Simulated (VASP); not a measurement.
# InGaN2 (P3m1) in VASP: relaxation of cell and atoms with LDA

Aim: the relaxation of cell and atoms of InGaN2 with LDA.

Everything below comes from runs of VASP 6.6.1. Logs are shortened: lines on timing, memory, paths and dates and some standing lists are left out, and cuts for length are marked.

## 1. The cell of the first run

The structure is trigonal, space group P3m1 (No. 156). The conventional cell has a = 3.321 Å, b = 3.321 Å, c = 10.901 Å, α = 90.00°, β = 90.00°, γ = 120.00°. Within 2.8 Å of In (site symmetry 3m) lie 4 N at 2.08 to 2.12 Å. In (site symmetry 3m) has 4 N at 2.09 to 2.15 Å within 2.8 Å. Within 2.6 Å of Ga (site symmetry 3m) lie 4 N at 1.93 to 2.00 Å. Ga (site symmetry 3m) has 4 N at 1.91 to 2.00 Å within 2.5 Å. Within 2.8 Å of N (site symmetry 3m) lie 4 In at 2.09 to 2.12 Å. N (site symmetry 3m) has 4 Ga at 1.93 to 2.00 Å within 2.6 Å. Within 2.7 Å of N (site symmetry 3m) lie 3 Ga at 2.00 Å and 1 In at 2.15 Å. Within 2.5 Å of N (site symmetry 3m) lie 1 Ga at 1.91 Å and 3 In at 2.08 Å.

## 2. Relaxation of cell and atoms, LDA

The input, INCAR:

```
SYSTEM = InGaN2
PREC = Accurate
ENCUT = 600
EDIFF = 1E-7
ISMEAR = 0
SIGMA = 0.02
LREAL = .False.
LASPH = .True.
NELM = 100
ALGO = Normal
ISIF = 3
LWAVE = .False.
LCHARG = .False.
GGA = CA
IBRION = 2
NSW = 100
EDIFFG = -0.002
```

The input, KPOINTS:

```
regular mesh
0
Gamma
  12 12 4
  0 0 0
```

The input, POSCAR:

```
InGaN2
1.0
    3.3208839129      0.0000000000      0.0000000000
   -1.6604419564      2.8759698316      0.0000000000
    0.0000000000      0.0000000000     10.9011456855
In Ga N
2 2 4
Direct
    0.3333333333      0.6666666667     -0.0091644254
    0.6666666667      0.3333333333      0.2609479102
    0.3333333333      0.6666666667      0.5116488528
    0.6666666667      0.3333333333      0.7416007527
    0.3333333333      0.6666666667      0.1854646730
    0.3333333333      0.6666666667      0.6885080717
    0.6666666667      0.3333333333      0.4584516655
    0.6666666667      0.3333333333      0.9165424996
```

Potentials or basis: VASP PAW LDA potentials, release 64 (In_d, Ga_d, N).

The run is started by

```bash
$ cat potpaw_LDA.64/In_d/POTCAR potpaw_LDA.64/Ga_d/POTCAR potpaw_LDA.64/N/POTCAR > POTCAR
$ mpirun -np 1 vasp_std > vasp.out
```

OUTCAR:

```text
SYSTEM = InGaN2
   PREC = Accurate
   ENCUT = 600
   EDIFF = 1E-7
   ISMEAR = 0
   LREAL = .False.
   LASPH = .True.
   NELM = 100
   ISIF = 3
   GGA = CA
   IBRION = 2
   NSW = 100
   EDIFFG = -0.002

 ion  position               nearest neighbor table
   1  0.333  0.667  0.991-   8 2.08   8 2.08   8 2.08   5 2.12   4 3.33   4 3.33   4 3.33   2 3.51
                             2 3.51   2 3.51
   2  0.667  0.333  0.261-   5 2.09   5 2.09   5 2.09   7 2.15   3 3.34   3 3.34   3 3.34   1 3.51
                             1 3.51   1 3.51
   3  0.333  0.667  0.512-   6 1.93   7 2.00   7 2.00   7 2.00   2 3.34   2 3.34   2 3.34
   4  0.667  0.333  0.742-   8 1.91   6 2.00   6 2.00   6 2.00   1 3.33   1 3.33   1 3.33
   5  0.333  0.667  0.185-   2 2.09   2 2.09   2 2.09   1 2.12
   6  0.333  0.667  0.689-   3 1.93   4 2.00   4 2.00   4 2.00
   7  0.667  0.333  0.458-   3 2.00   3 2.00   3 2.00   2 2.15
   8  0.667  0.333  0.917-   4 1.91   1 2.08   1 2.08   1 2.08

  LATTYP: Found a hexagonal cell.
 ALAT       =     3.3208839129
 C/A-ratio  =     3.2826036596

  Lattice vectors:

 A1 = (   3.3208839129,   0.0000000000,   0.0000000000)
 A2 = (  -1.6604419564,   2.8759698316,   0.0000000000)
 A3 = (   0.0000000000,   0.0000000000,  10.9011456855)

Analysis of symmetry for initial positions (statically):
=====================================================================
 Subroutine PRICEL returns:
 Original cell was already a primitive cell.

 Routine SETGRP: Setting up the symmetry group for a
 hexagonal supercell.

 Subroutine GETGRP returns: Found  6 space group operations
 (whereof  6 operations were pure point group operations)
 out of a pool of 24 trial point group operations.

The static configuration has the point symmetry C_3v.

Analysis of symmetry for dynamics (positions and initial velocities):
=====================================================================
 Subroutine PRICEL returns:
 Original cell was already a primitive cell.

 Routine SETGRP: Setting up the symmetry group for a
 hexagonal supercell.

 Subroutine GETGRP returns: Found  6 space group operations
 (whereof  6 operations were pure point group operations)
 out of a pool of 24 trial point group operations.

The dynamic configuration has the point symmetry C_3v.

 Subroutine INISYM returns: Found  6 space group operations
 (whereof  6 operations are pure point group operations),
 and found     1 'primitive' translations

----------------------------------------------------------------------------------------

                                     Primitive cell

  volume of cell :     104.1142

  direct lattice vectors                    reciprocal lattice vectors
     3.320883913  0.000000000  0.000000000     0.301124648  0.173854397  0.000000000
    -1.660441956  2.875969832  0.000000000     0.000000000  0.347708793  0.000000000
     0.000000000  0.000000000 10.901145685     0.000000000  0.000000000  0.091733477

  length of vectors
     3.320883913  3.320883913 10.901145685     0.347708793  0.347708793  0.091733477

  position of ions in fractional coordinates (direct lattice)
     0.333333333  0.666666667  0.990835575
     0.666666667  0.333333333  0.260947910
     0.333333333  0.666666667  0.511648853
     0.666666667  0.333333333  0.741600753
     0.333333333  0.666666667  0.185464673
     0.333333333  0.666666667  0.688508072
     0.666666667  0.333333333  0.458451666
     0.666666667  0.333333333  0.916542500

  ion indices of the primitive-cell ions
   primitive index   ion index
                 1           1
                 2           2
                 3           3
                 4           4
                 5           5
                 6           6
                 7           7
                 8           8

----------------------------------------------------------------------------------------

 KPOINTS: regular mesh

Automatic generation of k-mesh.
 Grid dimensions read from file:
 generate k-points for:   12   12    4

 Generating k-lattice:

  Cartesian coordinates                     Fractional coordinates (reciprocal lattice)
     0.025093721  0.014487866  0.000000000     0.083333333 -0.000000000  0.000000000
     0.000000000  0.028975733  0.000000000     0.000000000  0.083333333  0.000000000
     0.000000000  0.000000000  0.022933369     0.000000000  0.000000000  0.250000000

  Length of vectors
     0.028975733  0.028975733  0.022933369

  Shift w.r.t. Gamma in fractional coordinates (k-lattice)
     0.000000000  0.000000000  0.000000000

 Subroutine IBZKPT returns following result:
 ===========================================

 Found     69 irreducible k-points:

 Following reciprocal coordinates:
            Coordinates               Weight
  0.000000  0.000000  0.000000      1.000000
  0.083333  0.000000  0.000000      6.000000
  0.166667  0.000000  0.000000      6.000000
  0.250000  0.000000  0.000000      6.000000
  0.333333  0.000000  0.000000      6.000000
  0.416667  0.000000  0.000000      6.000000
[... 16 lines left out ...]
  0.166667  0.000000  0.250000      6.000000
  0.000000  0.166667  0.250000      6.000000
 [... further k-points ...]
   k-points           NKPTS =     69   k-points in BZ     NKDIM =     69   number of bands    NBANDS=     43
   number of dos      NEDOS =    301   number of ions     NIONS =      8
   total plane-waves  NPLWV =  70560
   dimension x,y,z NGX =    28 NGY =   28 NGZ =   90
   dimension x,y,z NGXF=    56 NGYF=   56 NGZF=  180
   ions per type =               2   2   4
   NGX,Y,Z   is equivalent  to a cutoff of  14.02, 14.02, 13.73 a.u.
   NGXF,Y,Z  is equivalent  to a cutoff of  28.03, 28.03, 27.45 a.u.
 SYSTEM =  InGaN2
   PREC   = accura    normal or accurate (medium, high low for compatibility)
   ISTART =      0    job   : 0-new  1-cont  2-samecut
   ICHARG =      2    charge: 1-file 2-atom 10-const
   ISPIN  =      1    spin polarized calculation?
   LNONCOLLINEAR =      F non collinear calculations
   LSORBIT =      F    spin-orbit coupling
   LASPH  =      T    aspherical Exc in radial PAW
   ENCUT  =  600.0 eV  44.10 Ry    6.64 a.u.   6.63  6.63 21.77*2*pi/ulx,y,z
   NELM   =    100;   NELMIN=  2; NELMDL= -5     # of ELM steps
   EDIFF  = 0.1E-06   stopping-criterion for ELM
   LREAL  =      F    real-space projection
   EDIFFG = -.2E-02   stopping-criterion for IOM
   NSW    =    100    number of steps for IOM
   IBRION =      2    ionic relax: 0-MD 1-quasi-New 2-CG
   NFREE  =      1    steps in history (QN), initial steepest desc. (CG)
   ISIF   =      3    stress and relaxation
   ISYM   =      2    0-nonsym 1-usesym 2-fastsym
   POTIM  = 0.5000    time-step for ionic-motion
   TEBEG  =    0.0;   TEEND  =   0.0 temperature during run
   PSTRESS=    0.0 pullay stress
   NELECT =      72.0000    total number of electrons
   NUPDOWN=      -1.0000    fix difference up-down
   EMIN   =  10.00;   EMAX   =-10.00  energy-range for DOS
   EFERMI =   0.00;   METHOD = LEGACY
   ISMEAR =     0;   SIGMA  =   0.02  broadening in eV -4-tet -1-fermi 0-gaus
   EFERMI_NEDOS =   21; number of points for ismear=-14 and -15
   IALGO  =     38    algorithm
   IMIX   =      4    mixing-type and parameters
     AMIX     =   0.40;   BMIX     =  1.00
     AMIX_MAG =   1.60;   BMIX_MAG =  1.00
  volume/ion in A,a.u.               =      13.01        87.82
  Fermi-wavevector in a.u.,A,eV,Ry     =   1.447712  2.735780 28.516056  2.095871
  Thomas-Fermi vector in A             =   2.565636
   LORBIT       =      0    0 simple, 1 ext, 2 COOP (PROOUT), +10 PAW based schemes
   GGA     = CA    functional components
   LHFCALC =     F    Hartree Fock is set to
   AEXX    =    0.0000 exact exchange contribution
   IVDW    =     0    specifies the selected vdW correction
   LEPSILON=     F    determine dielectric tensor
   LRPA    =     F    only Hartree local field effects (RPA)
 conjugate gradient relaxation of ions
 non-spin polarized calculation
 Gauss-broadening in eV      SIGMA  =   0.02
  energy-cutoff  :      600.00
  volume of cell :      104.11
 maximum number of plane-waves:      3523
 NGX is ok and might be reduce to    28
   NGX = 13   NGY = 13   NGZ = 43

--------------------------------------- Ionic step        1  -------------------------------------------

 number of electron      71.9999998 magnetization

 Free energy of the ion-electron system (eV)
  ---------------------------------------------------
  ext. energy  EPLUGINS =         0.00000000
  ---------------------------------------------------
  free energy    TOTEN  =       -52.02189223 eV

  energy without entropy =      -52.02189223  energy(sigma->0) =      -52.02189223

------------------------ aborting loop because EDIFF is reached ----------------------------------------

  FORCE on cell =-STRESS in cart. coord.  units (eV):
  Direction    XX          YY          ZZ          XY          YZ          ZX
  --------------------------------------------------------------------------------------
  -------------------------------------------------------------------------------------
  Total        0.4299790      0.4299790      0.4895966      0.0000000      0.0000000     -0.0000000
  in kB        6.6167948      6.6167948      7.5342289      0.0000000      0.0000000     -0.0000000
  external PRESSURE =       6.9226062 kB  Pullay stress =       0.0000000 kB
[... 107 lines left out ...]
  FREE ENERGIE OF THE ION-ELECTRON SYSTEM (eV)
  ---------------------------------------------------
  free  energy   TOTEN  =       -52.0228256535 eV

  energy  without entropy=      -52.0228256535  energy(sigma->0) =      -52.02282565

[... ionic steps 4 to 10 ...]

--------------------------------------- Ionic step       11  -------------------------------------------

 number of electron      72.0000000 magnetization

------------------------ aborting loop because EDIFF is reached ----------------------------------------

  FORCE on cell =-STRESS in cart. coord.  units (eV):
  Direction    XX          YY          ZZ          XY          YZ          ZX
  --------------------------------------------------------------------------------------
  -------------------------------------------------------------------------------------
  Total        0.0004426      0.0004426     -0.0009748      0.0000000      0.0000000      0.0000000
  in kB        0.0067834      0.0067834     -0.0149410      0.0000000      0.0000000      0.0000000
  external PRESSURE =      -0.0004581 kB  Pullay stress =       0.0000000 kB
[... 69 lines left out ...]
  energy  without entropy=      -52.0229016599  energy(sigma->0) =      -52.02290166

--------------------------------------- Ionic step       13  -------------------------------------------

 number of electron      72.0000000 magnetization

 Free energy of the ion-electron system (eV)
  ---------------------------------------------------
  ext. energy  EPLUGINS =         0.00000000
  ---------------------------------------------------
  free energy    TOTEN  =       -52.02290235 eV

  energy without entropy =      -52.02290235  energy(sigma->0) =      -52.02290235

 E-fermi :   6.4625     XC(G=0): -11.7133

 val. band max:        6.3438866008   @ k =   0.0000   0.0000   0.0000
 cond. band min:       6.6839711306   @ k =   0.0000   0.0000   0.0000
 fundamental gap:      0.3400845298
 Fermi energy:         6.4624686046

 k-point     1 :       0.0000    0.0000    0.0000
  band No.  band energies     occupation
      1      -9.3095      2.00000
      2      -8.9495      2.00000
      3      -8.8643      2.00000
      4      -8.7968      2.00000
      5      -7.6992      2.00000
      6      -7.6992      2.00000
[... 1093 lines left out ...]
     42      13.3550      0.00000
     43      13.7225      0.00000

 [... further k-points ...]

------------------------ aborting loop because EDIFF is reached ----------------------------------------

  FORCE on cell =-STRESS in cart. coord.  units (eV):
  Direction    XX          YY          ZZ          XY          YZ          ZX
  --------------------------------------------------------------------------------------
  -------------------------------------------------------------------------------------
  Total        0.0060420      0.0060420      0.0017574      0.0000000      0.0000000      0.0000000
  in kB        0.0926018      0.0926018      0.0269343      0.0000000      0.0000000      0.0000000
  external PRESSURE =       0.0707126 kB  Pullay stress =       0.0000000 kB
[... 23 lines left out ...]
  FREE ENERGIE OF THE ION-ELECTRON SYSTEM (eV)
  ---------------------------------------------------
  free  energy   TOTEN  =       -52.0229023504 eV

  energy  without entropy=      -52.0229023504  energy(sigma->0) =      -52.02290235

 reached required accuracy - stopping structural energy minimisation
```

Wall time 30 min (1 thread of Intel Xeon Platinum 8488C (Sapphire Rapids), shared host); peak memory 0.45 GiB.

What came out:

| Property | Result |
| --- | --- |
| Free energy | -52.0229 eV |
| Relaxed volume | 13.07 Å³/atom |
| Relaxed cell | a = 3.325 Å, b = 3.325 Å, c = 10.919 Å, α = 90.00°, β = 90.00°, γ = 120.00° |
| Space group after relaxing (to 0.1 Å) | P3m1 (No. 156) |
| Energy gained by relaxing | 0.1 meV/atom |
| Ionic steps | 13 |
| Pressure after relaxing | 0.0 GPa |
| Band gap on the k mesh | 0.34 eV |

Step by step:
```tsv
step	energy change (eV)	largest force (eV/Å)	pressure (GPa)	volume (Å³)
1	0.0000	0.0309	0.69	104.11
2	0.0000	0.0420	-0.70	104.96
3	-0.0009	0.0240	0.01	104.54
4	-0.0009	0.0243	-0.04	104.55
5	-0.0010	0.0123	-0.04	104.56
6	-0.0010	0.0151	-0.04	104.56
7	-0.0010	0.0049	0.03	104.52
8	-0.0010	0.0035	0.04	104.51
9	-0.0010	0.0051	0.04	104.52
10	-0.0010	0.0055	-0.01	104.55
11	-0.0010	0.0030	0.00	104.54
12	-0.0010	0.0025	0.00	104.53
13	-0.0010	0.0008	0.01	104.54
```

Final structure:
```cif
data_structure
_symmetry_space_group_name_H-M 'P 1'
_symmetry_Int_Tables_number 1
_cell_length_a 3.3248
_cell_length_b 3.3248
_cell_length_c 10.9195
_cell_angle_alpha 90.000
_cell_angle_beta 90.000
_cell_angle_gamma 120.000
_cell_volume 104.54
loop_
_atom_site_label
_atom_site_type_symbol
_atom_site_fract_x
_atom_site_fract_y
_atom_site_fract_z
_atom_site_occupancy
In1 In 0.33333 0.66667 0.99099 1
In2 In 0.66667 0.33333 0.26087 1
Ga1 Ga 0.33333 0.66667 0.51161 1
Ga2 Ga 0.66667 0.33333 0.74181 1
N1 N 0.33333 0.66667 0.18540 1
N2 N 0.33333 0.66667 0.68847 1
N3 N 0.66667 0.33333 0.45815 1
N4 N 0.66667 0.33333 0.91671 1
```

Levels at points of the mesh, in eV from the valence-band top:
| k point | band 34 | band 35 | band 36 | band 37 | band 38 | band 39 |
| --- | --- | --- | --- | --- | --- | --- |
| (0.00, 0.00, 0.00) | -0.41 | 0.00 | 0.00 | 0.34 | 2.68 | 2.99 |
| (0.50, 0.00, 0.00) | -2.07 | -1.84 | -0.99 | 3.26 | 3.43 | 4.31 |
| (0.00, 0.00, 0.50) | -0.40 | -0.03 | -0.03 | 1.42 | 1.95 | 2.93 |
| (0.50, 0.00, 0.50) | -1.77 | -1.54 | -1.11 | 3.12 | 3.42 | 3.95 |

Caveat: semilocal functionals underestimate gaps, and a narrow one can read as zero; spin-orbit coupling is left out, which moves the levels of the heavy elements.
